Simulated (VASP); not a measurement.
# Ni2Ge (P6_3/mmc) in VASP: a series of runs

Ni2Ge is run at these levels: PBEsol; tasks: single point.

All numbers are computed with VASP 6.6.1; they aren't measurements. Logs are shortened: lines on timing, memory, paths and dates and some standing lists are left out, and cuts for length are marked.

## 1. The cell of the first run

It takes space group P6_3/mmc (No. 194, hexagonal). Conventional cell: a = 3.972 Å, b = 3.972 Å, c = 5.415 Å, α = 90.00°, β = 90.00°, γ = 120.00°. Within 3.0 Å of Ni (site symmetry -6m2) lie 5 Ge at 2.29 to 2.71 Å and 6 Ni at 2.66 Å. Within 3.5 Å of Ni (site symmetry -3m) lie 8 Ni at 2.66 to 2.71 Å and 6 Ge at 2.66 Å. Ge (site symmetry -6m2) has 11 Ni at 2.29 to 2.71 Å within 3.0 Å.

## 2. Single point, PBEsol (strain +0.000 along x and y, +0.080 along z)

Input file INCAR:

```
SYSTEM = Ni2Ge
ALGO     = Normal         ! electronic algorithm
EDIFF    = 1E-6           ! SCF threshold, eV
ENCUT    = 600            ! plane-wave cutoff, eV
GGA      = PS             ! functional
GGA_COMPAT= .False.      
ISIF     = 2              ! what is computed and relaxed
ISMEAR   = 0              ! smearing method
LASPH    = .True.         ! aspherical terms in the spheres
LCHARG   = .False.        ! write CHGCAR
LREAL    = .False.        ! projectors in reciprocal space
LWAVE    = .False.        ! write WAVECAR
NBANDS   = 43             ! bands
NELM     = 120            ! most SCF steps
PREC     = Accurate       ! precision mode
SIGMA    = 0.15           ! smearing width, eV
```

Input file KPOINTS:

```
k-points
0
Gamma
  12 12 10
  0 0 0
```

Input file POSCAR:

```
Ni2Ge
1.0
    3.9719628383      0.0000000000      0.0000000000
   -1.9859814191      3.4398207208      0.0000000000
    0.0000000000      0.0000000000      5.4151841812
Ni Ge
4 2
Direct
    0.6666666667      0.3333333333      0.2500000000
    0.3333333333      0.6666666667      0.7500000000
    0.0000000000      0.0000000000      0.0000000000
    0.0000000000      0.0000000000      0.5000000000
    0.6666666667      0.3333333333      0.7500000000
    0.3333333333      0.6666666667      0.2500000000
```

Potentials or basis: VASP PAW PBE potentials, release 64 (Ni, Ge_d).

Command:

```bash
$ cat potpaw_PBE.64/Ni/POTCAR potpaw_PBE.64/Ge_d/POTCAR > POTCAR
$ mpirun -np 1 vasp_std > vasp.out
```

OUTCAR:

```text
SYSTEM = Ni2Ge
   EDIFF = 1E-6
   ENCUT = 600
   GGA = PS
   ISIF = 2
   ISMEAR = 0
   LASPH = .True.
   LREAL = .False.
   NELM = 120
   PREC = Accurate

 ion  position               nearest neighbor table
   1  0.667  0.333  0.250-   6 2.29   6 2.29   6 2.29   3 2.66   4 2.66   3 2.66   4 2.66   3 2.66
                             4 2.66   5 2.71   5 2.71
   2  0.333  0.667  0.750-   5 2.29   5 2.29   5 2.29   3 2.66   4 2.66   4 2.66   3 2.66   4 2.66
                             3 2.66   6 2.71   6 2.71
   3  0.000  0.000  0.000-   1 2.66   2 2.66   5 2.66   6 2.66   2 2.66   6 2.66   1 2.66   5 2.66
                             1 2.66   5 2.66   2 2.66   6 2.66   4 2.71   4 2.71
   4  0.000  0.000  0.500-   1 2.66   2 2.66   5 2.66   6 2.66   2 2.66   6 2.66   1 2.66   5 2.66
                             1 2.66   5 2.66   2 2.66   6 2.66   3 2.71   3 2.71
   5  0.667  0.333  0.750-   2 2.29   2 2.29   2 2.29   4 2.66   3 2.66   3 2.66   4 2.66   3 2.66
                             4 2.66   1 2.71   1 2.71
   6  0.333  0.667  0.250-   1 2.29   1 2.29   1 2.29   4 2.66   3 2.66   4 2.66   3 2.66   4 2.66
                             3 2.66   2 2.71   2 2.71

  LATTYP: Found a hexagonal cell.
 ALAT       =     3.9719628383
 C/A-ratio  =     1.3633521767

  Lattice vectors:

 A1 = (   3.9719628383,   0.0000000000,   0.0000000000)
 A2 = (  -1.9859814191,   3.4398207208,   0.0000000000)
 A3 = (   0.0000000000,   0.0000000000,   5.4151841812)

Analysis of symmetry for initial positions (statically):
=====================================================================
 Subroutine PRICEL returns:
 Original cell was already a primitive cell.

 Routine SETGRP: Setting up the symmetry group for a
 hexagonal supercell.

 Subroutine GETGRP returns: Found 24 space group operations
 (whereof 12 operations were pure point group operations)
 out of a pool of 24 trial point group operations.

The static configuration has the point symmetry D_3d.
 The point group associated with its full space group is D_6h.

Analysis of symmetry for dynamics (positions and initial velocities):
=====================================================================
 Subroutine PRICEL returns:
 Original cell was already a primitive cell.

 Routine SETGRP: Setting up the symmetry group for a
 hexagonal supercell.

 Subroutine GETGRP returns: Found 24 space group operations
 (whereof 12 operations were pure point group operations)
 out of a pool of 24 trial point group operations.

The dynamic configuration has the point symmetry D_3d.
 The point group associated with its full space group is D_6h.

 Subroutine INISYM returns: Found 24 space group operations
 (whereof 12 operations are pure point group operations),
 and found     1 'primitive' translations

----------------------------------------------------------------------------------------

                                     Primitive cell

  volume of cell :      73.9868

  direct lattice vectors                    reciprocal lattice vectors
     3.971962838  0.000000000  0.000000000     0.251764692  0.145356413  0.000000000
    -1.985981419  3.439820721  0.000000000     0.000000000  0.290712825  0.000000000
     0.000000000  0.000000000  5.415184181     0.000000000  0.000000000  0.184665926

  length of vectors
     3.971962838  3.971962838  5.415184181     0.290712825  0.290712825  0.184665926

  position of ions in fractional coordinates (direct lattice)
     0.666666667  0.333333333  0.250000000
     0.333333333  0.666666667  0.750000000
     0.000000000  0.000000000  0.000000000
     0.000000000  0.000000000  0.500000000
     0.666666667  0.333333333  0.750000000
     0.333333333  0.666666667  0.250000000

  ion indices of the primitive-cell ions
   primitive index   ion index
                 1           1
                 2           2
                 3           3
                 4           4
                 5           5
                 6           6

----------------------------------------------------------------------------------------

 KPOINTS: k-points

Automatic generation of k-mesh.
 Grid dimensions read from file:
 generate k-points for:   12   12   10

 Generating k-lattice:

  Cartesian coordinates                     Fractional coordinates (reciprocal lattice)
     0.020980391  0.012113034  0.000000000     0.083333333  0.000000000  0.000000000
     0.000000000  0.024226069  0.000000000     0.000000000  0.083333333  0.000000000
     0.000000000  0.000000000  0.018466593     0.000000000  0.000000000  0.100000000

  Length of vectors
     0.024226069  0.024226069  0.018466593

  Shift w.r.t. Gamma in fractional coordinates (k-lattice)
     0.000000000  0.000000000  0.000000000

 Subroutine IBZKPT returns following result:
 ===========================================

 Found    114 irreducible k-points:

 Following reciprocal coordinates:
            Coordinates               Weight
  0.000000  0.000000  0.000000      1.000000
  0.083333 -0.000000  0.000000      6.000000
  0.166667  0.000000  0.000000      6.000000
  0.250000 -0.000000  0.000000      6.000000
  0.333333 -0.000000  0.000000      6.000000
  0.416667  0.000000  0.000000      6.000000
[... 16 lines left out ...]
  0.250000 -0.000000  0.100000     12.000000
  0.333333 -0.000000  0.100000     12.000000
 [... further k-points ...]
   k-points           NKPTS =    114   k-points in BZ     NKDIM =    114   number of bands    NBANDS=     43
   number of dos      NEDOS =    301   number of ions     NIONS =      6
   total plane-waves  NPLWV =  49152
   dimension x,y,z NGX =    32 NGY =   32 NGZ =   48
   dimension x,y,z NGXF=    64 NGYF=   64 NGZF=   96
   ions per type =               4   2
   NGX,Y,Z   is equivalent  to a cutoff of  13.39, 13.39, 14.74 a.u.
   NGXF,Y,Z  is equivalent  to a cutoff of  26.79, 26.79, 29.47 a.u.
 SYSTEM =  Ni2Ge
   PREC   = accura    normal or accurate (medium, high low for compatibility)
   ISTART =      0    job   : 0-new  1-cont  2-samecut
   ICHARG =      2    charge: 1-file 2-atom 10-const
   ISPIN  =      1    spin polarized calculation?
   LNONCOLLINEAR =      F non collinear calculations
   LSORBIT =      F    spin-orbit coupling
   LASPH  =      T    aspherical Exc in radial PAW
   ENCUT  =  600.0 eV  44.10 Ry    6.64 a.u.   7.93  7.93 10.82*2*pi/ulx,y,z
   NELM   =    120;   NELMIN=  2; NELMDL= -5     # of ELM steps
   EDIFF  = 0.1E-05   stopping-criterion for ELM
   LREAL  =      F    real-space projection
   EDIFFG = 0.1E-04   stopping-criterion for IOM
   NSW    =      0    number of steps for IOM
   IBRION =     -1    ionic relax: 0-MD 1-quasi-New 2-CG
   NFREE  =      0    steps in history (QN), initial steepest desc. (CG)
   ISIF   =      2    stress and relaxation
   ISYM   =      2    0-nonsym 1-usesym 2-fastsym
   POTIM  = 0.5000    time-step for ionic-motion
   TEBEG  =    0.0;   TEEND  =   0.0 temperature during run
   PSTRESS=    0.0 pullay stress
   NELECT =      68.0000    total number of electrons
   NUPDOWN=      -1.0000    fix difference up-down
   EMIN   =  10.00;   EMAX   =-10.00  energy-range for DOS
   EFERMI =   0.00;   METHOD = LEGACY
   ISMEAR =     0;   SIGMA  =   0.15  broadening in eV -4-tet -1-fermi 0-gaus
   EFERMI_NEDOS =   21; number of points for ismear=-14 and -15
   IALGO  =     38    algorithm
   IMIX   =      4    mixing-type and parameters
     AMIX     =   0.40;   BMIX     =  1.00
     AMIX_MAG =   1.60;   BMIX_MAG =  1.00
  volume/ion in A,a.u.               =      12.33        83.21
  Fermi-wavevector in a.u.,A,eV,Ry     =   1.591695  3.007867 34.470245  2.533492
  Thomas-Fermi vector in A             =   2.690195
   LORBIT       =      0    0 simple, 1 ext, 2 COOP (PROOUT), +10 PAW based schemes
   GGA     = PS    functional components
   LHFCALC =     F    Hartree Fock is set to
   AEXX    =    0.0000 exact exchange contribution
   IVDW    =     0    specifies the selected vdW correction
   LEPSILON=     F    determine dielectric tensor
   LRPA    =     F    only Hartree local field effects (RPA)
 non-spin polarized calculation
 Gauss-broadening in eV      SIGMA  =   0.15
  energy-cutoff  :      600.00
  volume of cell :       73.99
 maximum number of plane-waves:      2496
 NGX is ok and might be reduce to    32

 number of electron      68.0000016 magnetization

 Free energy of the ion-electron system (eV)
  ---------------------------------------------------
  ext. energy  EPLUGINS =         0.00000000
  ---------------------------------------------------
  free energy    TOTEN  =       -36.16788778 eV

  energy without entropy =      -36.12069376  energy(sigma->0) =      -36.14429077

 E-fermi :   9.1559     XC(G=0): -13.0468

 val. band max:        9.1517784845   @ k =   0.2500  -0.0000   0.2000
 cond. band min:       9.1572066145   @ k =   0.2500   0.2500   0.1000
 fundamental gap:      0.0054281300
 Fermi energy:         9.1559446454

 k-point     1 :       0.0000    0.0000    0.0000
  band No.  band energies     occupation
      1     -15.4856      2.00000
      2     -15.4814      2.00000
      3     -15.4567      2.00000
      4     -15.4567      2.00000
      5     -15.4361      2.00000
      6     -15.4361      2.00000
[... 35 lines left out ...]
     42      13.5405      0.00000
     43      17.6012      0.00000

 k-point     2 :       0.0833   -0.0000    0.0000
  band No.  band energies     occupation
      1     -15.4853      2.00000
      2     -15.4811      2.00000
      3     -15.4570      2.00000
      4     -15.4566      2.00000
      5     -15.4366      2.00000
      6     -15.4360      2.00000
[... 35 lines left out ...]
     42      14.3544      0.00000
     43      16.8718      0.00000

 k-point     3 :       0.1667    0.0000    0.0000
  band No.  band energies     occupation
      1     -15.4842      2.00000
      2     -15.4802      2.00000
      3     -15.4576      2.00000
      4     -15.4561      2.00000
      5     -15.4379      2.00000
      6     -15.4356      2.00000
[... 35 lines left out ...]
     42      15.7931      0.00000
     43      16.0467      0.00000

 k-point     4 :       0.2500   -0.0000    0.0000
  band No.  band energies     occupation
      1     -15.4828      2.00000
      2     -15.4791      2.00000
      3     -15.4584      2.00000
      4     -15.4558      2.00000
      5     -15.4394      2.00000
      6     -15.4352      2.00000
[... 863 lines left out ...]
     42      15.6037      0.00000
     43      16.1590      0.00000

 k-point    23 :       0.2500   -0.0000    0.1000
  band No.  band energies     occupation
      1     -15.4827      2.00000
      2     -15.4792      2.00000
      3     -15.4579      2.00000
      4     -15.4554      2.00000
      5     -15.4398      2.00000
      6     -15.4359      2.00000
[... 35 lines left out ...]
     42      16.3805      0.00000
     43      16.9044      0.00000

 k-point    24 :       0.3333   -0.0000    0.1000
  band No.  band energies     occupation
      1     -15.4812      2.00000
      2     -15.4782      2.00000
      3     -15.4586      2.00000
      4     -15.4554      2.00000
      5     -15.4408      2.00000
      6     -15.4355      2.00000
[... 35 lines left out ...]
     42      16.3552      0.00000
     43      17.9108      0.00000

 [... further k-points ...]

------------------------ aborting loop because EDIFF is reached ----------------------------------------

  FORCE on cell =-STRESS in cart. coord.  units (eV):
  Direction    XX          YY          ZZ          XY          YZ          ZX
  --------------------------------------------------------------------------------------
  -------------------------------------------------------------------------------------
  Total       -3.3522209     -3.3522209     -7.7816960     -0.0000000      0.0000000      0.0000000
  in kB      -72.5920395    -72.5920395   -168.5119196     -0.0000000      0.0000000      0.0000000
  external PRESSURE =    -104.5653329 kB  Pullay stress =       0.0000000 kB

 VOLUME and BASIS-vectors are now :
 -----------------------------------------------------------------------------
  energy-cutoff  :      600.00
  volume of cell :       73.99
      direct lattice vectors                 reciprocal lattice vectors
     3.971962838  0.000000000  0.000000000     0.251764692  0.145356413  0.000000000
    -1.985981419  3.439820721  0.000000000     0.000000000  0.290712825  0.000000000
     0.000000000  0.000000000  5.415184181     0.000000000  0.000000000  0.184665926

 POSITION                                       TOTAL-FORCE (eV/Angst)
 -----------------------------------------------------------------------------------
      1.98598      1.14661      1.35380         0.000000     -0.000000     -0.000000
     -0.00000      2.29321      4.06139        -0.000000      0.000000     -0.000000
      0.00000      0.00000      0.00000        -0.000000      0.000000     -0.000000
      0.00000      0.00000      2.70759        -0.000000      0.000000     -0.000000
      1.98598      1.14661      4.06139        -0.000000      0.000000      0.000000
     -0.00000      2.29321      1.35380        -0.000000     -0.000000      0.000000
 -----------------------------------------------------------------------------------
    total drift:                               -0.000000      0.000000      0.000000

  FREE ENERGIE OF THE ION-ELECTRON SYSTEM (eV)
  ---------------------------------------------------
  free  energy   TOTEN  =       -36.1678877831 eV

  energy  without entropy=      -36.1206937555  energy(sigma->0) =      -36.14429077
```

It took 6.2 min on 1 thread of Oxide Virtual Turin-like, shared host; peak memory 0.43 GiB.

Results:

| Property | Result |
| --- | --- |
| Free energy | -36.1679 eV |
| Pressure | -10.5 GPa |
| Band gap on the k mesh | zero (bands 34 and 35 overlap by 3.14 eV) |

Stress tensor (GPa, compression positive):
```
 -7.26   0.00   0.00
  0.00  -7.26   0.00
  0.00   0.00 -16.85
```

Caveat: the cell differs from its parent crystal (strain +0.000 along x and y, +0.080 along z); the stress differs along the axes, from -17 to -7 GPa; the PAW data sets were made with another functional, which shifts forces and pressure a little. Spin polarisation is off, so any magnetic state and its effect on volume and gap are missing.

(Continued in part 2 of 2.)
